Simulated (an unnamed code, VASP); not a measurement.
## Co3Si in VASP and in the unnamed code

```
CELL_PARAMETERS angstrom
4.88913 0.00000 0.00000
-2.44457 4.23411 0.00000
0.00000 0.00000 3.90407
ATOMIC_POSITIONS crystal
Co 0.16642 0.33284 0.75000
Co 0.66716 0.83358 0.75000
Co 0.16642 0.83358 0.75000
Co 0.83358 0.66716 0.25000
Co 0.33284 0.16642 0.25000
Co 0.83358 0.16642 0.25000
Si 0.66667 0.33333 0.71158
Si 0.33333 0.66667 0.21158
```

Change from the starting cell: all Si atoms moved -0.150 Å, as atom 7 along Cartesian [0 0 1].

Alike in both runs: task single point; functional PBEsol; k mesh 12 × 12 × 10; occupations gaussian, width 0.15 eV; no spin polarisation.

```csv
,VASP,unnamed code
version,VASP 6.6.1,unnamed code
potentials or method,"VASP PAW PBE potentials, release 64 (Co, Si)","scalar-relativistic, plane waves, PAW"
plane-wave cutoff (eV),520,420
valence electrons in the cell,62,110
```

```tsv
	VASP	unnamed code	unnamed code less VASP
gap on the k mesh at the Fermi level (eV)	none	none	-
pressure (GPa)	1.6	1.7	+0.17
traceless stress, the component that is largest in VASP (GPa)	1.42	1.44	+0.016
rms of the force components (eV/Å)	0.576	0.565	-0.0107
```

VASP's potentials were made for PBE, not for PBEsol. Atom by atom the forces differ by 0.018 eV/Å (rms over components). A gap of «none» marks a metal or a gap that the smearing closes. With one functional, cell and mesh, what is left measures potentials, basis and numerics. VASP's potentials hold 62 valence electrons a cell and the unnamed code's 110, so a difference there can come from the potentials and not from the codes.

Cost of the runs:

- unnamed code: 8.4 s of wall time on 2 threads of an AMD EPYC 9R45 (Zen 5), started by `dft run input.yaml --threads 2 --pin off --max-ram 5120MiB --backend cpu --events-out ev --progress --plain --runs-dir out`.

Each time is that of a single run on a host shared with other jobs, which can slow it. A run may also have computed things that aren't shown. The unnamed code was a development build. These times show the scale of the cost.
